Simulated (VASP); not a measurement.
# KCl (P6_3/mmc) in VASP: single point with r2SCAN

Aim: the single point of KCl with r2SCAN.

Everything below comes from runs of VASP 6.6.1. Logs are shortened: lines on timing, memory, paths and dates and some standing lists are left out, and cuts for length are marked.

## 1. The cell of the first run

It takes space group P6_3/mmc (No. 194, hexagonal). The conventional cell has a = 5.537 Å, b = 5.537 Å, c = 6.465 Å, α = 90.00°, β = 90.00°, γ = 120.00°. K (site symmetry -6m2) has 5 Cl at 3.20 to 3.23 Å within 4.2 Å. Within 4.2 Å of Cl (site symmetry -6m2) lie 5 K at 3.20 to 3.23 Å.

## 2. Single point, r2SCAN (strain +3.6%)

POSCAR reads:

```
KCl
1.0
    5.5372445088      0.0000000000      0.0000000000
   -2.7686222544      4.7953944116      0.0000000000
    0.0000000000      0.0000000000      6.4650275644
K Cl
2 2
Direct
    0.3333333333      0.6666666667     -0.0625000000
    0.6666666667      0.3333333333      0.4375000000
    0.3333333333      0.6666666667      0.4375000000
    0.6666666667      0.3333333333      0.9375000000
```

INCAR.step1 reads:

```
PREC = Accurate
ENCUT = 520
ISMEAR = 0
SIGMA = 0.01
LREAL = F
LASPH = T
NELM = 60
NBANDS = 24
GGA = PE
ALGO = Normal
EDIFF = 1E-4
LWAVE = T
LCHARG = F
```

INCAR.step2 reads:

```
PREC = Accurate
ENCUT = 520
EDIFF = 1E-6
ISMEAR = 0
SIGMA = 0.01
LREAL = F
LASPH = T
NELM = 60
ALGO = Normal
ISIF = 2
LWAVE = F
LCHARG = T
METAGGA = R2SCAN
LMIXTAU = T
LELF = T
LVHAR = T
NBANDS = 24
ISTART = 1
```

KPOINTS reads:

```
Automatic mesh
0
Gamma
  6 6 4
```

Potentials or basis: VASP PAW PBE potentials, release 64 (K_sv, Cl).

Run with:

```bash
cat potpaw_PBE.64/K_sv/POTCAR potpaw_PBE.64/Cl/POTCAR > POTCAR
cp INCAR.step1 INCAR
mpirun -np 1 vasp_std > vasp.out
cp INCAR.step2 INCAR
mpirun -np 1 vasp_std > vasp.out
```

OUTCAR:

```text
PREC = Accurate
   ENCUT = 520
   EDIFF = 1E-6
   ISMEAR = 0
   LREAL = F
   LASPH = T
   NELM = 60
   ISIF = 2
   METAGGA = R2SCAN
   ISTART = 1

 ion  position               nearest neighbor table
   1  0.333  0.667  0.938-   4 3.20   4 3.20   4 3.20   3 3.23   3 3.23
   2  0.667  0.333  0.438-   3 3.20   3 3.20   3 3.20   4 3.23   4 3.23
   3  0.333  0.667  0.438-   2 3.20   2 3.20   2 3.20   1 3.23   1 3.23
   4  0.667  0.333  0.938-   1 3.20   1 3.20   1 3.20   2 3.23   2 3.23

  LATTYP: Found a hexagonal cell.
 ALAT       =     5.5372445088
 C/A-ratio  =     1.1675532034

  Lattice vectors:

 A1 = (   5.5372445088,   0.0000000000,   0.0000000000)
 A2 = (  -2.7686222544,   4.7953944116,   0.0000000000)
 A3 = (   0.0000000000,   0.0000000000,   6.4650275644)

Analysis of symmetry for initial positions (statically):
=====================================================================
 Subroutine PRICEL returns:
 Original cell was already a primitive cell.

 Routine SETGRP: Setting up the symmetry group for a
 hexagonal supercell.

 Subroutine GETGRP returns: Found 24 space group operations
 (whereof  6 operations were pure point group operations)
 out of a pool of 24 trial point group operations.

The static configuration has the point symmetry C_3v.
 The point group associated with its full space group is D_6h.

Analysis of symmetry for dynamics (positions and initial velocities):
=====================================================================
 Subroutine PRICEL returns:
 Original cell was already a primitive cell.

 Routine SETGRP: Setting up the symmetry group for a
 hexagonal supercell.

 Subroutine GETGRP returns: Found 24 space group operations
 (whereof  6 operations were pure point group operations)
 out of a pool of 24 trial point group operations.

The dynamic configuration has the point symmetry C_3v.
 The point group associated with its full space group is D_6h.

 Subroutine INISYM returns: Found 24 space group operations
 (whereof  6 operations are pure point group operations),
 and found     1 'primitive' translations

----------------------------------------------------------------------------------------

                                     Primitive cell

  volume of cell :     171.6676

  direct lattice vectors                    reciprocal lattice vectors
     5.537244509  0.000000000  0.000000000     0.180595240  0.104266710  0.000000000
    -2.768622254  4.795394412  0.000000000     0.000000000  0.208533421  0.000000000
     0.000000000  0.000000000  6.465027564     0.000000000  0.000000000  0.154678381

  length of vectors
     5.537244509  5.537244509  6.465027564     0.208533421  0.208533421  0.154678381

  position of ions in fractional coordinates (direct lattice)
     0.333333333  0.666666667  0.937500000
     0.666666667  0.333333333  0.437500000
     0.333333333  0.666666667  0.437500000
     0.666666667  0.333333333  0.937500000

  ion indices of the primitive-cell ions
   primitive index   ion index
                 1           1
                 2           2
                 3           3
                 4           4

----------------------------------------------------------------------------------------

 KPOINTS: Automatic mesh

Automatic generation of k-mesh.
 Grid dimensions read from file:
 generate k-points for:    6    6    4

 Generating k-lattice:

  Cartesian coordinates                     Fractional coordinates (reciprocal lattice)
     0.030099207  0.017377785  0.000000000     0.166666667 -0.000000000  0.000000000
     0.000000000  0.034755570  0.000000000     0.000000000  0.166666667  0.000000000
     0.000000000  0.000000000  0.038669595     0.000000000  0.000000000  0.250000000

  Length of vectors
     0.034755570  0.034755570  0.038669595

  Shift w.r.t. Gamma in fractional coordinates (k-lattice)
     0.000000000  0.000000000  0.000000000

 Subroutine IBZKPT returns following result:
 ===========================================

 Found     21 irreducible k-points:

 Following reciprocal coordinates:
            Coordinates               Weight
  0.000000  0.000000  0.000000      1.000000
  0.166667 -0.000000  0.000000      6.000000
  0.333333  0.000000  0.000000      6.000000
  0.500000  0.000000  0.000000      3.000000
  0.166667  0.166667  0.000000      6.000000
  0.333333  0.166667  0.000000     12.000000
[... 13 lines left out ...]
  0.333333  0.166667  0.500000     12.000000
  0.333333  0.333333  0.500000      2.000000
   k-points           NKPTS =     21   k-points in BZ     NKDIM =     21   number of bands    NBANDS=     24
   number of dos      NEDOS =    301   number of ions     NIONS =      4
   total plane-waves  NPLWV =  84672
   dimension x,y,z NGX =    42 NGY =   42 NGZ =   48
   dimension x,y,z NGXF=    84 NGYF=   84 NGZF=   96
   ions per type =               2   2
   NGX,Y,Z   is equivalent  to a cutoff of  12.61, 12.61, 12.34 a.u.
   NGXF,Y,Z  is equivalent  to a cutoff of  25.22, 25.22, 24.69 a.u.
 SYSTEM =  unknown system
   PREC   = accura    normal or accurate (medium, high low for compatibility)
   ISTART =      1    job   : 0-new  1-cont  2-samecut
   ICHARG =      0    charge: 1-file 2-atom 10-const
   ISPIN  =      1    spin polarized calculation?
   LNONCOLLINEAR =      F non collinear calculations
   LSORBIT =      F    spin-orbit coupling
   LASPH  =      T    aspherical Exc in radial PAW
   ENCUT  =  520.0 eV  38.22 Ry    6.18 a.u.  10.30 10.30 12.02*2*pi/ulx,y,z
   NELM   =     60;   NELMIN=  2; NELMDL=  0     # of ELM steps
   EDIFF  = 0.1E-05   stopping-criterion for ELM
   LREAL  =      F    real-space projection
   EDIFFG = 0.1E-04   stopping-criterion for IOM
   NSW    =      0    number of steps for IOM
   IBRION =     -1    ionic relax: 0-MD 1-quasi-New 2-CG
   NFREE  =      0    steps in history (QN), initial steepest desc. (CG)
   ISIF   =      2    stress and relaxation
   ISYM   =      2    0-nonsym 1-usesym 2-fastsym
   POTIM  = 0.5000    time-step for ionic-motion
   TEBEG  =    0.0;   TEEND  =   0.0 temperature during run
   PSTRESS=    0.0 pullay stress
   NELECT =      32.0000    total number of electrons
   NUPDOWN=      -1.0000    fix difference up-down
   EMIN   =  10.00;   EMAX   =-10.00  energy-range for DOS
   EFERMI =   0.00;   METHOD = LEGACY
   ISMEAR =     0;   SIGMA  =   0.01  broadening in eV -4-tet -1-fermi 0-gaus
   EFERMI_NEDOS =   21; number of points for ismear=-14 and -15
   IALGO  =     38    algorithm
   IMIX   =      4    mixing-type and parameters
     AMIX     =   0.40;   BMIX     =  1.00
     AMIX_MAG =   1.60;   BMIX_MAG =  1.00
  volume/ion in A,a.u.               =      42.92       289.62
  Fermi-wavevector in a.u.,A,eV,Ry     =   0.935180  1.767235 11.899141  0.874562
  Thomas-Fermi vector in A             =   2.062061
   LORBIT       =      0    0 simple, 1 ext, 2 COOP (PROOUT), +10 PAW based schemes
   METAGGA = R2SCAN    functional components
   LHFCALC =     F    Hartree Fock is set to
   AEXX    =    0.0000 exact exchange contribution
   IVDW    =     0    specifies the selected vdW correction
   LEPSILON=     F    determine dielectric tensor
   LRPA    =     F    only Hartree local field effects (RPA)
 non-spin polarized calculation
 Gauss-broadening in eV      SIGMA  =   0.01
  energy-cutoff  :      520.00
  volume of cell :      171.67
 maximum number of plane-waves:      4664
 NGX is ok and might be reduce to    42

 number of electron      32.0000006 magnetization

 Free energy of the ion-electron system (eV)
  ---------------------------------------------------
  ext. energy  EPLUGINS =         0.00000000
  ---------------------------------------------------
  free energy    TOTEN  =       -32.67722274 eV

  energy without entropy =      -32.67722274  energy(sigma->0) =      -32.67722274

 E-fermi :  -3.2524     XC(G=0):  -6.4054

 val. band max:       -3.3408452715   @ k =   0.0000   0.0000   0.0000
 cond. band min:       1.8401933403   @ k =   0.0000   0.0000   0.0000
 fundamental gap:      5.1810386118
 Fermi energy:        -3.2524068131

 k-point     1 :       0.0000    0.0000    0.0000
  band No.  band energies     occupation
      1     -32.0425      2.00000
      2     -32.0356      2.00000
      3     -15.8507      2.00000
      4     -15.7840      2.00000
      5     -14.7952      2.00000
      6     -14.7828      2.00000
[... 16 lines left out ...]
     23       6.2064      0.00000
     24       6.3163      0.00000

 k-point     2 :       0.1667   -0.0000    0.0000
  band No.  band energies     occupation
      1     -32.0419      2.00000
      2     -32.0359      2.00000
      3     -15.8733      2.00000
      4     -15.8170      2.00000
      5     -14.7903      2.00000
      6     -14.7854      2.00000
[... 16 lines left out ...]
     23       6.2184      0.00000
     24       6.6175      0.00000

 k-point     3 :       0.3333    0.0000    0.0000
  band No.  band energies     occupation
      1     -32.0407      2.00000
      2     -32.0367      2.00000
      3     -15.9130      2.00000
      4     -15.8792      2.00000
      5     -14.7903      2.00000
      6     -14.7778      2.00000
[... 16 lines left out ...]
     23       6.3581      0.00000
     24       6.3846      0.00000

 k-point     4 :       0.5000    0.0000    0.0000
  band No.  band energies     occupation
      1     -32.0397      2.00000
      2     -32.0374      2.00000
      3     -15.9286      2.00000
      4     -15.9108      2.00000
      5     -14.7926      2.00000
      6     -14.7680      2.00000
[... 16 lines left out ...]
     23       6.4292      0.00000
     24       6.6671      0.00000

 k-point     5 :       0.1667    0.1667    0.0000
  band No.  band energies     occupation
      1     -32.0410      2.00000
      2     -32.0364      2.00000
      3     -15.9038      2.00000
      4     -15.8638      2.00000
      5     -14.7904      2.00000
      6     -14.7814      2.00000
[... 16 lines left out ...]
     23       6.3912      0.00000
     24       6.5692      0.00000

 k-point     6 :       0.3333    0.1667    0.0000
  band No.  band energies     occupation
      1     -32.0397      2.00000
      2     -32.0374      2.00000
      3     -15.9288      2.00000
      4     -15.9102      2.00000
      5     -14.7960      2.00000
      6     -14.7680      2.00000
[... 16 lines left out ...]
     23       6.3342      0.00000
     24       6.7572      0.00000
[... 298 lines left out ...]
 k-point    18 :       0.5000    0.0000    0.5000
  band No.  band energies     occupation
      1     -32.0385      2.00000
      2     -32.0385      2.00000
      3     -15.9941      2.00000
      4     -15.9941      2.00000
      5     -14.7723      2.00000
      6     -14.7723      2.00000
[... 16 lines left out ...]
     23       6.4629      0.00000
     24       6.4629      0.00000

 k-point    19 :       0.1667    0.1667    0.5000
  band No.  band energies     occupation
      1     -32.0387      2.00000
      2     -32.0387      2.00000
      3     -15.9623      2.00000
      4     -15.9623      2.00000
      5     -14.7714      2.00000
      6     -14.7714      2.00000
[... 16 lines left out ...]
     23       6.6675      0.00000
     24       6.6675      0.00000

 k-point    20 :       0.3333    0.1667    0.5000
  band No.  band energies     occupation
      1     -32.0385      2.00000
      2     -32.0385      2.00000
      3     -15.9940      2.00000
      4     -15.9940      2.00000
      5     -14.7746      2.00000
      6     -14.7746      2.00000
[... 16 lines left out ...]
     23       6.4755      0.00000
     24       6.4755      0.00000

 k-point    21 :       0.3333    0.3333    0.5000
  band No.  band energies     occupation
      1     -32.0384      2.00000
      2     -32.0384      2.00000
      3     -16.0040      2.00000
      4     -16.0040      2.00000
      5     -14.7774      2.00000
      6     -14.7774      2.00000
[... 16 lines left out ...]
     23       6.3992      0.00000
     24       6.3992      0.00000

------------------------ aborting loop because EDIFF is reached ----------------------------------------

  FORCE on cell =-STRESS in cart. coord.  units (eV):
  Direction    XX          YY          ZZ          XY          YZ          ZX
  --------------------------------------------------------------------------------------
  -------------------------------------------------------------------------------------
  Total       -1.2138839     -1.2138839     -1.4839785     -0.0000000      0.0000000      0.0000000
  in kB      -11.3292023    -11.3292023    -13.8500005     -0.0000000      0.0000000      0.0000000
  external PRESSURE =     -12.1694684 kB  Pullay stress =       0.0000000 kB

 VOLUME and BASIS-vectors are now :
 -----------------------------------------------------------------------------
  energy-cutoff  :      520.00
  volume of cell :      171.67
      direct lattice vectors                 reciprocal lattice vectors
     5.537244509  0.000000000  0.000000000     0.180595240  0.104266710  0.000000000
    -2.768622254  4.795394412  0.000000000     0.000000000  0.208533421  0.000000000
     0.000000000  0.000000000  6.465027564     0.000000000  0.000000000  0.154678381

 POSITION                                       TOTAL-FORCE (eV/Angst)
 -----------------------------------------------------------------------------------
     -0.00000      3.19693      6.06096         0.000000      0.000000     -0.000000
      2.76862      1.59846      2.82845        -0.000000      0.000000     -0.000000
     -0.00000      3.19693      2.82845         0.000000      0.000000      0.000000
      2.76862      1.59846      6.06096        -0.000000      0.000000     -0.000000
 -----------------------------------------------------------------------------------
    total drift:                               -0.000000      0.000000      0.000000

  FREE ENERGIE OF THE ION-ELECTRON SYSTEM (eV)
  ---------------------------------------------------
  free  energy   TOTEN  =       -32.6772227422 eV

  energy  without entropy=      -32.6772227422  energy(sigma->0) =      -32.67722274
```

It took 7.1 min on 1 thread of Intel Xeon Platinum 8259CL at 2.50GHz (Skylake/Cascade Lake), shared host; peak memory 0.34 GiB.

What came out:

| Quantity | Value |
| --- | --- |
| Free energy | -32.6772 eV |
| Pressure | -1.2 GPa |
| Band gap on the k mesh | 5.18 eV |

Levels at points of the mesh, in eV from the valence-band top:
```csv
k point,band 12,band 13,band 14,band 15,band 16,band 17,band 18,band 19,band 20,band 21
"(0.00, 0.00, 0.00)",-0.35,-0.35,-0.21,-0.21,0.00,5.18,8.49,8.81,8.81,9.49
"(0.50, 0.00, 0.00)",-0.36,-0.33,-0.33,-0.18,-0.10,6.83,7.61,7.80,8.17,9.16
"(0.00, 0.00, 0.50)",-0.47,-0.29,-0.29,-0.29,-0.29,6.40,6.40,9.89,9.89,9.89
"(0.50, 0.00, 0.50)",-0.67,-0.25,-0.25,-0.20,-0.20,7.26,7.26,8.86,8.86,9.41
```

Caveat: the cell differs from its parent crystal (strain +3.6%); the structure was generated, so it needn't be the stable form of KCl; the PAW data sets were made with another functional, which shifts forces and pressure a little.
